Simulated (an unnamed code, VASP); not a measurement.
# K in VASP and in the unnamed code

```
CELL_PARAMETERS angstrom
4.78621 0.00000 0.00000
-2.39310 4.14498 0.00000
0.00000 0.00000 7.82997
ATOMIC_POSITIONS crystal
K 0.33333 0.66667 0.25000
K 0.66667 0.33333 0.75000
```

Change from the starting cell: strain +0.0050 x Voigt [1, 1, 0, 0, 0, 0], atoms carried along.

Alike in both runs: task single point; functional PBEsol; k mesh 12 × 12 × 6; occupations gaussian, width 0.15 eV; no spin polarisation.

```csv
,VASP,unnamed code
version,VASP 6.6.1,unnamed code
potentials or method,"VASP PAW PBE potentials, release 64 (K_sv)","scalar-relativistic, plane waves, PAW"
plane-wave cutoff (eV),520,420
valence electrons in the cell,18,18
```

|  | VASP | unnamed code | unnamed code less VASP |
| --- | --- | --- | --- |
| gap on the k mesh at the Fermi level (eV) | none | none | - |
| pressure (GPa) | -0.3 | -0.3 | +0.01 |

VASP's potentials were made for PBE, not for PBEsol. A gap of «none» marks a metal or a gap that the smearing closes. The functional is the same, so the differences come from potentials, cutoffs and numerics.

Time and hardware:

- unnamed code: 8.1 s of wall time on 1 thread (processor not recorded), started by `dft run input.yaml --threads 1 --pin off --max-ram 1228MiB --backend cpu --events-out ev --progress --plain --runs-dir out`.

Each time is that of a single run on a host shared with other jobs, which can slow it. A time includes anything else that the run computed. The unnamed code was a development build. These times show the scale of the cost.
